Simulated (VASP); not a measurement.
# Hf4F3 (P31m) in VASP: single point with PBE

Aim: the single point of Hf4F3 with PBE.

All numbers are computed with VASP 6.6.1; they aren't measurements. Logs are shortened: lines on timing, memory, paths and dates and some standing lists are left out, and cuts for length are marked.

## (1) The cell of the first run

Symmetry: P31m, No. 157, trigonal system. The conventional cell has a = 5.308 Å, b = 5.308 Å, c = 5.731 Å, α = 90.00°, β = 90.00°, γ = 120.00°. Within 3.2 Å of Hf (site symmetry m) lie 3 F at 2.34 to 2.51 Å and 7 Hf at 2.93 to 3.16 Å. Hf (site symmetry 3m) has 3 F at 2.41 Å and 3 Hf at 2.93 Å within 3.2 Å. F (site symmetry m) has 4 Hf at 2.34 to 2.51 Å and 2 F at 2.67 Å within 3.1 Å.

The cell was generated, and may not be a known phase.

## (2) Single point, PBE

Contents of INCAR:

```
SYSTEM = Hf4F3
ALGO     = Normal         ! electronic algorithm
EDIFF    = 1E-6           ! SCF threshold, eV
ENCUT    = 600            ! plane-wave cutoff, eV
GGA      = PE             ! functional
GGA_COMPAT= .False.      
ISIF     = 2              ! what is computed and relaxed
ISMEAR   = 0              ! smearing method
LASPH    = .True.         ! aspherical terms in the spheres
LCHARG   = .True.         ! write CHGCAR
LELF     = .True.         ! ELF
LREAL    = .False.        ! projectors in reciprocal space
LVHAR    = .True.       
LWAVE    = .False.        ! write WAVECAR
NBANDS   = 40             ! bands
NELM     = 120            ! most SCF steps
PREC     = Accurate       ! precision mode
SIGMA    = 0.2            ! smearing width, eV
```

Contents of KPOINTS:

```
k-points
0
Gamma
  4 4 3
  0 0 0
```

Contents of POSCAR:

```
Hf4F3
1.0
    5.3075350883     -0.0000000033      0.0000000000
   -2.6537675413      4.5964602196      0.0000000000
    0.0000000000      0.0000000000      5.7311219319
Hf F
4 3
Direct
    0.3442860228      0.0000000000      0.4448910007
    0.0000000000      0.3442860228      0.4448910007
    0.6557139772      0.6557139772      0.4448910007
    0.0000000000      0.0000000000      0.0453851824
    0.7090490654      0.0000000000      0.7236509618
    0.0000000000      0.7090490654      0.7236509618
    0.2909509346      0.2909509346      0.7236509618
```

Potentials or basis: VASP PAW PBE potentials, release 64 (Hf_pv, F).

The run is started by

```console
cat potpaw_PBE.64/Hf_pv/POTCAR potpaw_PBE.64/F/POTCAR > POTCAR
mpirun -np 1 vasp_std > vasp.out
```

OUTCAR:

```text
SYSTEM = Hf4F3
   EDIFF = 1E-6
   ENCUT = 600
   GGA = PE
   ISIF = 2
   ISMEAR = 0
   LASPH = .True.
   LREAL = .False.
   NELM = 120
   PREC = Accurate

 ion  position               nearest neighbor table
   1  0.344  0.000  0.445-   6 2.34   7 2.34   5 2.51   4 2.93   2 3.02   2 3.02   3 3.02   3 3.02
                             3 3.16   2 3.16
   2  0.000  0.344  0.445-   7 2.34   5 2.34   6 2.51   4 2.93   3 3.02   1 3.02   3 3.02   1 3.02
                             1 3.16   3 3.16
   3  0.656  0.656  0.445-   6 2.34   5 2.34   7 2.51   4 2.93   2 3.02   2 3.02   1 3.02   1 3.02
                             1 3.16   2 3.16
   4  0.000  0.000  0.045-   5 2.41   7 2.41   6 2.41   1 2.93   3 2.93   2 2.93
   5  0.709  0.000  0.724-   2 2.34   3 2.34   4 2.41   1 2.51
   6  0.000  0.709  0.724-   3 2.34   1 2.34   4 2.41   2 2.51
   7  0.291  0.291  0.724-   2 2.34   1 2.34   4 2.41   3 2.51

  LATTYP: Found a hexagonal cell.
 ALAT       =     5.3075350883
 C/A-ratio  =     1.0798085809

  Lattice vectors:

 A1 = (   5.3075350883,  -0.0000000033,   0.0000000000)
 A2 = (  -2.6537675413,   4.5964602196,   0.0000000000)
 A3 = (   0.0000000000,   0.0000000000,   5.7311219319)

Analysis of symmetry for initial positions (statically):
=====================================================================
 Subroutine PRICEL returns:
 Original cell was already a primitive cell.

 Routine SETGRP: Setting up the symmetry group for a
 hexagonal supercell.

 Subroutine GETGRP returns: Found  6 space group operations
 (whereof  6 operations were pure point group operations)
 out of a pool of 24 trial point group operations.

The static configuration has the point symmetry C_3v.

Analysis of symmetry for dynamics (positions and initial velocities):
=====================================================================
 Subroutine PRICEL returns:
 Original cell was already a primitive cell.

 Routine SETGRP: Setting up the symmetry group for a
 hexagonal supercell.

 Subroutine GETGRP returns: Found  6 space group operations
 (whereof  6 operations were pure point group operations)
 out of a pool of 24 trial point group operations.

The dynamic configuration has the point symmetry C_3v.

 Subroutine INISYM returns: Found  6 space group operations
 (whereof  6 operations are pure point group operations),
 and found     1 'primitive' translations

----------------------------------------------------------------------------------------

                                     Primitive cell

  volume of cell :     139.8157

  direct lattice vectors                    reciprocal lattice vectors
     5.307535088 -0.000000003  0.000000000     0.188411378  0.108779360  0.000000000
    -2.653767541  4.596460220  0.000000000     0.000000000  0.217558720  0.000000000
     0.000000000  0.000000000  5.731121932     0.000000000  0.000000000  0.174485906

  length of vectors
     5.307535088  5.307535088  5.731121932     0.217558720  0.217558720  0.174485906

  position of ions in fractional coordinates (direct lattice)
     0.344286023  1.000000000  0.444891001
     0.000000000  0.344286023  0.444891001
     0.655713977  0.655713977  0.444891001
     0.000000000  0.000000000  0.045385182
     0.709049065  1.000000000  0.723650962
     0.000000000  0.709049065  0.723650962
     0.290950935  0.290950935  0.723650962

  ion indices of the primitive-cell ions
   primitive index   ion index
                 1           1
                 2           2
                 3           3
                 4           4
                 5           5
                 6           6
                 7           7

----------------------------------------------------------------------------------------

 KPOINTS: k-points

Automatic generation of k-mesh.
 Grid dimensions read from file:
 generate k-points for:    4    4    3

 Generating k-lattice:

  Cartesian coordinates                     Fractional coordinates (reciprocal lattice)
     0.047102845  0.027194840  0.000000000     0.250000000  0.000000000  0.000000000
     0.000000000  0.054389680  0.000000000    -0.000000000  0.250000000  0.000000000
     0.000000000  0.000000000  0.058161969     0.000000000  0.000000000  0.333333333

  Length of vectors
     0.054389680  0.054389680  0.058161969

  Shift w.r.t. Gamma in fractional coordinates (k-lattice)
     0.000000000  0.000000000  0.000000000

 Subroutine IBZKPT returns following result:
 ===========================================

 Found      9 irreducible k-points:

 Following reciprocal coordinates:
            Coordinates               Weight
  0.000000  0.000000  0.000000      1.000000
  0.250000  0.000000  0.000000      6.000000
  0.500000  0.000000  0.000000      3.000000
  0.250000  0.250000  0.000000      6.000000
  0.000000  0.000000  0.333333      2.000000
  0.250000  0.000000  0.333333     12.000000
  0.500000  0.000000  0.333333      6.000000
  0.250000  0.250000  0.333333      6.000000
 -0.250000  0.500000  0.333333      6.000000
   k-points           NKPTS =      9   k-points in BZ     NKDIM =      9   number of bands    NBANDS=     40
   number of dos      NEDOS =    301   number of ions     NIONS =      7
   total plane-waves  NPLWV =  84672
   dimension x,y,z NGX =    42 NGY =   42 NGZ =   48
   dimension x,y,z NGXF=    84 NGYF=   84 NGZF=   96
   ions per type =               4   3
   NGX,Y,Z   is equivalent  to a cutoff of  13.16, 13.16, 13.92 a.u.
   NGXF,Y,Z  is equivalent  to a cutoff of  26.31, 26.31, 27.85 a.u.
 SYSTEM =  Hf4F3
   PREC   = accura    normal or accurate (medium, high low for compatibility)
   ISTART =      0    job   : 0-new  1-cont  2-samecut
   ICHARG =      2    charge: 1-file 2-atom 10-const
   ISPIN  =      1    spin polarized calculation?
   LNONCOLLINEAR =      F non collinear calculations
   LSORBIT =      F    spin-orbit coupling
   LASPH  =      T    aspherical Exc in radial PAW
   ENCUT  =  600.0 eV  44.10 Ry    6.64 a.u.  10.60 10.60 11.45*2*pi/ulx,y,z
   NELM   =    120;   NELMIN=  2; NELMDL= -5     # of ELM steps
   EDIFF  = 0.1E-05   stopping-criterion for ELM
   LREAL  =      F    real-space projection
   EDIFFG = 0.1E-04   stopping-criterion for IOM
   NSW    =      0    number of steps for IOM
   IBRION =     -1    ionic relax: 0-MD 1-quasi-New 2-CG
   NFREE  =      0    steps in history (QN), initial steepest desc. (CG)
   ISIF   =      2    stress and relaxation
   ISYM   =      2    0-nonsym 1-usesym 2-fastsym
   POTIM  = 0.5000    time-step for ionic-motion
   TEBEG  =    0.0;   TEEND  =   0.0 temperature during run
   PSTRESS=    0.0 pullay stress
   NELECT =      61.0000    total number of electrons
   NUPDOWN=      -1.0000    fix difference up-down
   EMIN   =  10.00;   EMAX   =-10.00  energy-range for DOS
   EFERMI =   0.00;   METHOD = LEGACY
   ISMEAR =     0;   SIGMA  =   0.20  broadening in eV -4-tet -1-fermi 0-gaus
   EFERMI_NEDOS =   21; number of points for ismear=-14 and -15
   IALGO  =     38    algorithm
   IMIX   =      4    mixing-type and parameters
     AMIX     =   0.40;   BMIX     =  1.00
     AMIX_MAG =   1.60;   BMIX_MAG =  1.00
  volume/ion in A,a.u.               =      19.97       134.79
  Fermi-wavevector in a.u.,A,eV,Ry     =   1.241651  2.346380 20.976053  1.541696
  Thomas-Fermi vector in A             =   2.376039
   LORBIT       =      0    0 simple, 1 ext, 2 COOP (PROOUT), +10 PAW based schemes
   GGA     = PE    functional components
   LHFCALC =     F    Hartree Fock is set to
   AEXX    =    0.0000 exact exchange contribution
   IVDW    =     0    specifies the selected vdW correction
   LEPSILON=     F    determine dielectric tensor
   LRPA    =     F    only Hartree local field effects (RPA)
 non-spin polarized calculation
 Gauss-broadening in eV      SIGMA  =   0.20
  energy-cutoff  :      600.00
  volume of cell :      139.82
 maximum number of plane-waves:      4715
   NGX = 21   NGY = 21   NGZ = 23

 number of electron      60.9999998 magnetization

 Free energy of the ion-electron system (eV)
  ---------------------------------------------------
  ext. energy  EPLUGINS =         0.00000000
  ---------------------------------------------------
  free energy    TOTEN  =       -53.69724334 eV

  energy without entropy =      -53.54839278  energy(sigma->0) =      -53.62281806

 E-fermi :   3.6550     XC(G=0):  -9.8603

 val. band max:        3.6540203059   @ k =   0.0000   0.0000   0.0000
 cond. band min:       3.6632991795   @ k =   0.2500   0.2500   0.0000
 fundamental gap:      0.0092788736
 Fermi energy:         3.6549818920

 k-point     1 :       0.0000    0.0000    0.0000
  band No.  band energies     occupation
      1     -28.3482      2.00000
      2     -28.2945      2.00000
      3     -28.2945      2.00000
      4     -27.8094      2.00000
      5     -27.7383      2.00000
      6     -27.7383      2.00000
[... 32 lines left out ...]
     39       6.5933      0.00000
     40       6.9797      0.00000

 k-point     2 :       0.2500    0.0000    0.0000
  band No.  band energies     occupation
      1     -28.3340      2.00000
      2     -28.2945      2.00000
      3     -28.2911      2.00000
      4     -27.8941      2.00000
      5     -27.8128      2.00000
      6     -27.7138      2.00000
[... 32 lines left out ...]
     39       6.3223      0.00000
     40       6.7884      0.00000

 k-point     3 :       0.5000    0.0000    0.0000
  band No.  band energies     occupation
      1     -28.3216      2.00000
      2     -28.2903      2.00000
      3     -28.2875      2.00000
      4     -27.9541      2.00000
      5     -27.7144      2.00000
      6     -27.7072      2.00000
[... 208 lines left out ...]
  band No.  band energies     occupation
      1     -28.3055      2.00000
      2     -28.2952      2.00000
      3     -28.2941      2.00000
      4     -27.8564      2.00000
      5     -27.8244      2.00000
      6     -27.6976      2.00000
[... 32 lines left out ...]
     39       6.6286      0.00000
     40       6.7259      0.00000

 k-point     9 :      -0.2500    0.5000    0.3333
  band No.  band energies     occupation
      1     -28.3163      2.00000
      2     -28.3009      2.00000
      3     -28.3001      2.00000
      4     -27.8498      2.00000
      5     -27.8207      2.00000
      6     -27.6896      2.00000
[... 32 lines left out ...]
     39       6.6863      0.00000
     40       6.8179      0.00000

------------------------ aborting loop because EDIFF is reached ----------------------------------------

  FORCE on cell =-STRESS in cart. coord.  units (eV):
  Direction    XX          YY          ZZ          XY          YZ          ZX
  --------------------------------------------------------------------------------------
  -------------------------------------------------------------------------------------
  Total       -0.6792376     -0.6792376     -1.1621651      0.0000000      0.0000000      0.0000000
  in kB       -7.7835237     -7.7835237    -13.3174906      0.0000000      0.0000000      0.0000000
  external PRESSURE =      -9.6281793 kB  Pullay stress =       0.0000000 kB

 VOLUME and BASIS-vectors are now :
 -----------------------------------------------------------------------------
  energy-cutoff  :      600.00
  volume of cell :      139.82
      direct lattice vectors                 reciprocal lattice vectors
     5.307535088 -0.000000003  0.000000000     0.188411378  0.108779360  0.000000000
    -2.653767541  4.596460220  0.000000000     0.000000000  0.217558720  0.000000000
     0.000000000  0.000000000  5.731121932     0.000000000  0.000000000  0.174485906

 POSITION                                       TOTAL-FORCE (eV/Angst)
 -----------------------------------------------------------------------------------
      1.82731     -0.00000      2.54972        -0.023198      0.000000      0.079255
     -0.91366      1.58250      2.54972         0.011599     -0.020090      0.079255
      1.74011      3.01396      2.54972         0.011599      0.020090      0.079255
      0.00000      0.00000      0.26011         0.000000     -0.000000      0.000990
      3.76330     -0.00000      4.14733         0.034501     -0.000000     -0.079585
     -1.88165      3.25912      4.14733        -0.017251      0.029879     -0.079585
      0.77212      1.33734      4.14733        -0.017251     -0.029879     -0.079585
 -----------------------------------------------------------------------------------
    total drift:                               -0.000000     -0.000000     -0.000811

  FREE ENERGIE OF THE ION-ELECTRON SYSTEM (eV)
  ---------------------------------------------------
  free  energy   TOTEN  =       -53.6972433412 eV

  energy  without entropy=      -53.5483927786  energy(sigma->0) =      -53.62281806
```

It took 70 s on 1 thread of Intel Xeon (Emerald Rapids), shared host; peak memory 0.29 GiB.

What came out:

```yaml
Free_energy: -53.6972 eV
Pressure: -1.0 GPa
Largest_force: 0.087 eV/Å
Band_gap_on_the_k_mesh: zero (an odd number of electrons rules out a gap without spin polarisation)
```

Forces on the atoms (eV/Å):
```
Hf  -0.023  0.000  0.079
Hf   0.012 -0.020  0.079
Hf   0.012  0.020  0.079
Hf   0.000  0.000  0.001
F    0.035  0.000 -0.080
F   -0.017  0.030 -0.080
F   -0.017 -0.030 -0.080
```

Caveat: the k points lie up to 0.37 Å⁻¹ apart, too coarse for converged energies and pressures of a metal; spin-orbit coupling is left out, which moves the levels of the heavy elements; an odd number of electrons without spin polarisation forces a metal; a magnetic or distorted state may lie lower.
